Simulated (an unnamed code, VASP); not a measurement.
## One calculation of HC4, two programs

```xyz
10
Lattice="4.9314 0.0000 0.0000 -2.4657 4.2707 0.0000 0.0000 0.0000 18.0000" Properties=species:S:1:pos:R:3 pbc="T T T"
C     0.0000    1.4236    4.0000
C    -1.2329    3.5589    4.0000
C     2.4657    1.4236    4.0000
C     1.2329    3.5589    4.0000
C     1.2329    0.7118    4.0000
C     0.0000    2.8471    4.0000
C     3.6986    0.7118    4.0000
C     2.4657    2.8471    4.0000
H     0.3867    0.6697    4.7700
H     0.8462    1.4656    4.7700
```

Alike in both runs: task single point; functional PBE; dispersion D3(BJ); k mesh 6 × 6 × 1; occupations gaussian, width 0.1 eV; no spin polarisation.

|  | VASP | unnamed code |
| --- | --- | --- |
| version | VASP 6.6.1 | unnamed code |
| potentials or method | VASP PAW PBE potentials, release 64 (C, H) | scalar-relativistic, plane waves, PAW |
| plane-wave cutoff (eV) | 520 | 420 |
| valence electrons in the cell | 34 | 34 |

|  | VASP | unnamed code | unnamed code less VASP |
| --- | --- | --- | --- |
| gap on the k mesh at the Fermi level (eV) | none | none | - |
| rms of the force components (eV/Å) | 3.150 | 3.116 | -0.0338 |

Atom by atom the forces differ by 0.036 eV/Å (rms over components). A gap of «none» marks a metal or a gap that the smearing closes. The unnamed code's warnings: structure snapped to symmetry, xc potential rough in thin density.

Time and hardware:

- unnamed code: 18 s of wall time on 1 thread of an Arm Neoverse V2, started by `dft run input.yaml --threads 1 --pin off --max-ram 3072MiB --backend cpu --events-out ev --progress --plain --runs-dir out`.

Each run was timed once on a host shared with other jobs, which can slow it. A run may also have computed things that aren't shown. The unnamed code was a development build.
